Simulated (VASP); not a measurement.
# Hf4Si4HO16 (a cell with a defect) in VASP: a series of runs

Runs on Hf4Si4HO16 (a cell with a defect). Level: PBE. Tasks: single point.

Everything below comes from runs of VASP 6.6.1. Logs are shortened: lines on timing, memory, paths and dates and some standing lists are left out, and cuts for length are marked.

### 1 The cell of the first run

The cell holds a defect, 25 atoms: a = 6.647 Å, b = 6.647 Å, c = 6.015 Å, α = 90.00°, β = 90.00°, γ = 90.00°.

### 2 Single point, PBE

Input file INCAR:

```
SYSTEM = Hf4Si4HO16
PREC = Accurate ; ENCUT = 520
EDIFF = 1E-6 ; ISMEAR = -1
SIGMA = 0.01 ; LREAL = .FALSE.
LASPH = .TRUE. ; NELM = 120
ALGO = Normal ; ISIF = 2
LWAVE = .FALSE. ; LCHARG = .TRUE.
GGA = PE ; LELF = .TRUE.
LVHAR = .TRUE. ; NELECT = 152.0
NBANDS = 94 ; GGA_COMPAT = .FALSE.
```

Input file KPOINTS:

```
Automatic mesh
0
Gamma
  1 1 1
  0.25 0.25 0.25
```

Input file POSCAR:

```
Hf4Si4HO16
1.0
    6.6465279200      0.0000000000      0.0000000000
    0.0000000000      6.6465279200      0.0000000000
    0.0000000000      0.0000000000      6.0147349600
Hf Si O H
4 4 16 1
Direct
   -0.0051738388     -0.0028412303     -0.0130307798
    0.4981891078      0.5049966223      0.4977819931
    0.0042047972      0.5146431878      0.2429231611
    0.4989267187     -0.0006420208      0.7478234302
   -0.0006968934      0.4964146615      0.7457078119
    0.4950841820     -0.0014597111      0.2441150591
   -0.0033305637     -0.0124912864      0.5040432391
    0.5006741904      0.4989704712     -0.0040817796
    0.0087218273      0.8231600587      0.3069140285
    0.5051445337      0.3161232855      0.8120199069
    0.1810643707      0.4905968233      0.5604787250
    0.6797324950     -0.0079608596      0.0625783149
    0.3065417583      0.0146098825      0.0700583409
    0.8156474471      0.5116978301      0.5644354233
   -0.0561697986      0.1870548935      0.3340480828
    0.4904079055      0.6854725216      0.8169819587
    0.3162254142      0.4914315701      0.1785680194
    0.8143400138     -0.0193295541      0.6818073684
    0.0096993685      0.6836956283      0.9248327372
    0.5284428903      0.1844907181      0.4226252090
   -0.0060076667      0.3142296539      0.9315163952
    0.4887046735      0.8175403690      0.4278531438
    0.1843106545      0.0111049326      0.6710716257
    0.6863239480      0.5055098655      0.1767492495
    0.7930139747      0.2041985842      0.3519267283
```

Potentials or basis: VASP PAW PBE potentials, release 64 (Hf_pv, Si, O, H).

Launch:

```bash
cat potpaw_PBE.64/Hf_pv/POTCAR potpaw_PBE.64/Si/POTCAR potpaw_PBE.64/O/POTCAR potpaw_PBE.64/H/POTCAR > POTCAR
mpirun -np 1 vasp_std > vasp.out
```

OUTCAR:

```text
SYSTEM = Hf4Si4HO16
   PREC = Accurate
   ENCUT = 520
   EDIFF = 1E-6
   ISMEAR = -1
   LREAL = .FALSE.
   LASPH = .TRUE.
   NELM = 120
   ISIF = 2
   GGA = PE
   NELECT = 152.0

 ion  position               nearest neighbor table
   1  0.995  0.997  0.987-  19 2.12  21 2.13  13 2.13  12 2.14  18 2.20   9 2.25  23 2.28  15 2.46
                             7 2.91   7 3.11   3 3.56   4 3.60   4 3.65   3 3.77
   2  0.498  0.505  0.498-  22 2.12  11 2.14  14 2.15  20 2.19  16 2.26  10 2.27  17 2.27  24 2.30
                             8 3.00   8 3.02   4 3.61   3 3.62   4 3.68   3 3.70
   3  0.004  0.515  0.243-   9 2.09  17 2.12  24 2.15  19 2.22  11 2.25  15 2.28  21 2.30  14 2.30
                             5 2.99   5 3.03   1 3.56   2 3.62   2 3.70   1 3.77
   4  0.499  0.999  0.748-  16 2.13  18 2.14  10 2.14  23 2.14  12 2.24  22 2.27  20 2.32  13 2.32
                             6 2.99   6 3.03   1 3.60   2 3.61   1 3.65   2 3.68
   5  0.999  0.496  0.746-  14 1.64  11 1.64  19 1.65  21 1.65   3 2.99   3 3.03
   6  0.495  0.999  0.244-  22 1.63  13 1.64  12 1.64  20 1.65   4 2.99   4 3.03
   7  0.997  0.988  0.504-  23 1.61   9 1.61  18 1.62  15 1.71   1 2.91   1 3.11
   8  0.501  0.499  0.996-  16 1.64  10 1.64  24 1.65  17 1.65   2 3.00   2 3.02
   9  0.009  0.823  0.307-   7 1.61   3 2.09   1 2.25
  10  0.505  0.316  0.812-   8 1.64   4 2.14   2 2.27
  11  0.181  0.491  0.560-   5 1.64   2 2.14   3 2.25
  12  0.680  0.992  0.063-   6 1.64   1 2.14   4 2.24
  13  0.307  0.015  0.070-   6 1.64   1 2.13   4 2.32
  14  0.816  0.512  0.564-   5 1.64   2 2.15   3 2.30
  15  0.944  0.187  0.334-  25 1.01   7 1.71   3 2.28   1 2.46
  16  0.490  0.685  0.817-   8 1.64   4 2.13   2 2.26
  17  0.316  0.491  0.179-   8 1.65   3 2.12   2 2.27
  18  0.814  0.981  0.682-   7 1.62   4 2.14   1 2.20
  19  0.010  0.684  0.925-   5 1.65   1 2.12   3 2.22
  20  0.528  0.184  0.423-   6 1.65   2 2.19   4 2.32
  21  0.994  0.314  0.932-   5 1.65   1 2.13   3 2.30
  22  0.489  0.818  0.428-   6 1.63   2 2.12   4 2.27
  23  0.184  0.011  0.671-   7 1.61   4 2.14   1 2.28
  24  0.686  0.506  0.177-   8 1.65   3 2.15   2 2.30
  25  0.793  0.204  0.352-  15 1.01

  LATTYP: Found a simple tetragonal cell.
 ALAT       =     6.6465279200
 C/A-ratio  =     0.9049439094

  Lattice vectors:

 A1 = (   6.6465279200,   0.0000000000,   0.0000000000)
 A2 = (   0.0000000000,   6.6465279200,   0.0000000000)
 A3 = (   0.0000000000,   0.0000000000,   6.0147349600)

Analysis of symmetry for initial positions (statically):
=====================================================================
 Subroutine PRICEL returns:
 Original cell was already a primitive cell.

 Routine SETGRP: Setting up the symmetry group for a
 simple tetragonal supercell.

 Subroutine GETGRP returns: Found  1 space group operations
 (whereof  1 operations were pure point group operations)
 out of a pool of 16 trial point group operations.

The static configuration has the point symmetry C_1 .

Analysis of symmetry for dynamics (positions and initial velocities):
=====================================================================
 Subroutine PRICEL returns:
 Original cell was already a primitive cell.

 Routine SETGRP: Setting up the symmetry group for a
 simple tetragonal supercell.

 Subroutine GETGRP returns: Found  1 space group operations
 (whereof  1 operations were pure point group operations)
 out of a pool of 16 trial point group operations.

The dynamic configuration has the point symmetry C_1 .

 Subroutine INISYM returns: Found  1 space group operations
 (whereof  1 operations are pure point group operations),
 and found     1 'primitive' translations

----------------------------------------------------------------------------------------

                                     Primitive cell

  volume of cell :     265.7089

  direct lattice vectors                    reciprocal lattice vectors
     6.646527920  0.000000000  0.000000000     0.150454495  0.000000000  0.000000000
     0.000000000  6.646527920  0.000000000     0.000000000  0.150454495  0.000000000
     0.000000000  0.000000000  6.014734960     0.000000000  0.000000000  0.166258365

  length of vectors
     6.646527920  6.646527920  6.014734960     0.150454495  0.150454495  0.166258365

  position of ions in fractional coordinates (direct lattice)
     0.994826161  0.997158770  0.986969220
     0.498189108  0.504996622  0.497781993
     0.004204797  0.514643188  0.242923161
     0.498926719  0.999357979  0.747823430
     0.999303107  0.496414661  0.745707812
     0.495084182  0.998540289  0.244115059
[... 17 lines left out ...]
     0.686323948  0.505509866  0.176749249
     0.793013975  0.204198584  0.351926728

  ion indices of the primitive-cell ions
   primitive index   ion index
                 1           1
                 2           2
                 3           3
                 4           4
                 5           5
                 6           6
[... 17 lines left out ...]
                24          24
                25          25

----------------------------------------------------------------------------------------

 KPOINTS: Automatic mesh

Automatic generation of k-mesh.
 Grid dimensions read from file:
 generate k-points for:    1    1    1

 Generating k-lattice:

  Cartesian coordinates                     Fractional coordinates (reciprocal lattice)
     0.150454495  0.000000000  0.000000000     1.000000000  0.000000000  0.000000000
     0.000000000  0.150454495  0.000000000     0.000000000  1.000000000  0.000000000
     0.000000000  0.000000000  0.166258365     0.000000000  0.000000000  1.000000000

  Length of vectors
     0.150454495  0.150454495  0.166258365

  Shift w.r.t. Gamma in fractional coordinates (k-lattice)
     0.250000000  0.250000000  0.250000000

 Subroutine IBZKPT returns following result:
 ===========================================

 Found      4 irreducible k-points:

 Following reciprocal coordinates:
            Coordinates               Weight
  0.250000  0.250000  0.250000      2.000000
 -0.250000  0.250000  0.250000      2.000000
 -0.250000 -0.250000  0.250000      2.000000
  0.250000 -0.250000  0.250000      2.000000
   k-points           NKPTS =      4   k-points in BZ     NKDIM =      4   number of bands    NBANDS=     94
   number of dos      NEDOS =    301   number of ions     NIONS =     25
   total plane-waves  NPLWV = 120000
   dimension x,y,z NGX =    50 NGY =   50 NGZ =   48
   dimension x,y,z NGXF=   100 NGYF=  100 NGZF=   96
   ions per type =               4   4  16   1
   NGX,Y,Z   is equivalent  to a cutoff of  12.51, 12.51, 13.27 a.u.
   NGXF,Y,Z  is equivalent  to a cutoff of  25.01, 25.01, 26.53 a.u.
 SYSTEM =  Hf4Si4HO16
   PREC   = accura    normal or accurate (medium, high low for compatibility)
   ISTART =      0    job   : 0-new  1-cont  2-samecut
   ICHARG =      2    charge: 1-file 2-atom 10-const
   ISPIN  =      1    spin polarized calculation?
   LNONCOLLINEAR =      F non collinear calculations
   LSORBIT =      F    spin-orbit coupling
   LASPH  =      T    aspherical Exc in radial PAW
   ENCUT  =  520.0 eV  38.22 Ry    6.18 a.u.  12.36 12.36 11.18*2*pi/ulx,y,z
   NELM   =    120;   NELMIN=  2; NELMDL= -5     # of ELM steps
   EDIFF  = 0.1E-05   stopping-criterion for ELM
   LREAL  =      F    real-space projection
   EDIFFG = 0.1E-04   stopping-criterion for IOM
   NSW    =      0    number of steps for IOM
   IBRION =     -1    ionic relax: 0-MD 1-quasi-New 2-CG
   NFREE  =      0    steps in history (QN), initial steepest desc. (CG)
   ISIF   =      2    stress and relaxation
   ISYM   =      2    0-nonsym 1-usesym 2-fastsym
   POTIM  = 0.5000    time-step for ionic-motion
   TEBEG  =    0.0;   TEEND  =   0.0 temperature during run
   PSTRESS=    0.0 pullay stress
   NELECT =     152.0000    total number of electrons
   NUPDOWN=      -1.0000    fix difference up-down
   EMIN   =  10.00;   EMAX   =-10.00  energy-range for DOS
   EFERMI =   0.00;   METHOD = LEGACY
   ISMEAR =    -1;   SIGMA  =   0.01  broadening in eV -4-tet -1-fermi 0-gaus
   EFERMI_NEDOS =   21; number of points for ismear=-14 and -15
   IALGO  =     38    algorithm
   IMIX   =      4    mixing-type and parameters
     AMIX     =   0.40;   BMIX     =  1.00
     AMIX_MAG =   1.60;   BMIX_MAG =  1.00
  volume/ion in A,a.u.               =      10.63        71.72
  Fermi-wavevector in a.u.,A,eV,Ry     =   1.359004  2.568145 25.128478  1.846891
  Thomas-Fermi vector in A             =   2.485789
   LORBIT       =      0    0 simple, 1 ext, 2 COOP (PROOUT), +10 PAW based schemes
   GGA     = PE    functional components
   LHFCALC =     F    Hartree Fock is set to
   AEXX    =    0.0000 exact exchange contribution
   IVDW    =     0    specifies the selected vdW correction
   LEPSILON=     F    determine dielectric tensor
   LRPA    =     F    only Hartree local field effects (RPA)
 non-spin polarized calculation
  energy-cutoff  :      520.00
  volume of cell :      265.71
 maximum number of plane-waves:      7149
 NGX is ok and might be reduce to    50
   NGX = 25   NGY = 25   NGZ = 23

 number of electron     152.0000014 magnetization

 Free energy of the ion-electron system (eV)
  ---------------------------------------------------
  ext. energy  EPLUGINS =         0.00000000
  ---------------------------------------------------
  free energy    TOTEN  =      -225.49605042 eV

  energy without entropy =     -225.49605042  energy(sigma->0) =     -225.49605042

 E-fermi :   3.2520     XC(G=0): -10.9378

 val. band max:        2.9690912097   @ k =   0.2500   0.2500   0.2500
 cond. band min:       8.4929101939   @ k =   0.2500   0.2500   0.2500
 fundamental gap:      5.5238189842
 Fermi energy:         3.2520243794

 k-point     1 :       0.2500    0.2500    0.2500
  band No.  band energies     occupation
      1     -26.4581      2.00000
      2     -26.4082      2.00000
      3     -26.3381      2.00000
      4     -26.2904      2.00000
      5     -26.2451      2.00000
      6     -26.2289      2.00000
[... 353 lines left out ...]
     87      10.0392      0.00000
     88      10.1522      0.00000
 [bands above 88 left out]

------------------------ aborting loop because EDIFF is reached ----------------------------------------

  FORCE on cell =-STRESS in cart. coord.  units (eV):
  Direction    XX          YY          ZZ          XY          YZ          ZX
  --------------------------------------------------------------------------------------
  -------------------------------------------------------------------------------------
  Total      -13.0342006     -8.2802977     -8.8128708      0.3714479      0.5585575      0.0018841
  in kB      -78.5938966    -49.9287131    -53.1400334      2.2397644      3.3680018      0.0113606
  external PRESSURE =     -60.5542144 kB  Pullay stress =       0.0000000 kB

 VOLUME and BASIS-vectors are now :
 -----------------------------------------------------------------------------
  energy-cutoff  :      520.00
  volume of cell :      265.71
      direct lattice vectors                 reciprocal lattice vectors
     6.646527920  0.000000000  0.000000000     0.150454495  0.000000000  0.000000000
     0.000000000  6.646527920  0.000000000     0.000000000  0.150454495  0.000000000
     0.000000000  0.000000000  6.014734960     0.000000000  0.000000000  0.166258365

 POSITION                                       TOTAL-FORCE (eV/Angst)
 -----------------------------------------------------------------------------------
      6.61214      6.62764      5.93636         0.043973     -0.069850     -0.028344
      3.31123      3.35647      2.99403         0.071704     -0.039071      0.013462
      0.02795      3.42059      1.46112        -0.050777      0.110870     -0.038009
      3.31613      6.64226      4.49796        -0.037271      0.062009     -0.006808
      6.64190      3.29943      4.48523        -0.020023      0.020238      0.022555
      3.29059      6.63683      1.46829        -0.035696      0.011035     -0.005043
[... 17 lines left out ...]
      4.56167      3.35989      1.06310         0.122082      0.021909      0.111656
      5.27079      1.35721      2.11675        -0.065075      0.044624     -0.004880
 -----------------------------------------------------------------------------------
    total drift:                               -0.001124      0.000791     -0.000401

  FREE ENERGIE OF THE ION-ELECTRON SYSTEM (eV)
  ---------------------------------------------------
  free  energy   TOTEN  =      -225.4960504249 eV

  energy  without entropy=     -225.4960504249  energy(sigma->0) =     -225.49605042
```

It took 3.4 min on 1 thread of Intel Xeon 8481C, shared host; peak memory 0.38 GiB.

Results:

```yaml
Free_energy: -225.4961 eV
Largest_force: 0.201 eV/Å
```

Forces on the atoms (eV/Å):
```
Hf   0.044 -0.070 -0.028
Hf   0.072 -0.039  0.013
Hf  -0.051  0.111 -0.038
Hf  -0.037  0.062 -0.007
Si  -0.020  0.020  0.023
Si  -0.036  0.011 -0.005
Si   0.018 -0.014 -0.038
Si   0.026 -0.024  0.003
O   -0.029 -0.144 -0.115
O   -0.025 -0.138 -0.127
O    0.128  0.003 -0.154
O    0.116 -0.009 -0.151
O   -0.139 -0.035 -0.112
O   -0.128 -0.023 -0.114
O    0.064  0.073 -0.091
O   -0.015  0.128 -0.152
O   -0.106  0.022  0.143
O   -0.110  0.007  0.154
O    0.006  0.128  0.143
O    0.005  0.108  0.122
O    0.014 -0.122  0.135
O    0.006 -0.126  0.156
O    0.141  0.005  0.133
O    0.122  0.022  0.112
H   -0.065  0.045 -0.005
```

Levels at points of the mesh, in eV from the Fermi level:
```csv
k point,band 73,band 74,band 75,band 76,band 77,band 78,band 79,band 80
"(0.25, 0.25, 0.25)",-0.68,-0.59,-0.51,-0.28,5.24,5.38,5.49,5.64
```

Caveat: the cell carries a net charge on a neutralising background, which shifts energy and pressure; the cell is charged against a uniform background, so pressure and absolute levels hang on convention; spin-orbit coupling is left out, which moves the levels of the heavy elements.

[end of part 1 of 2]
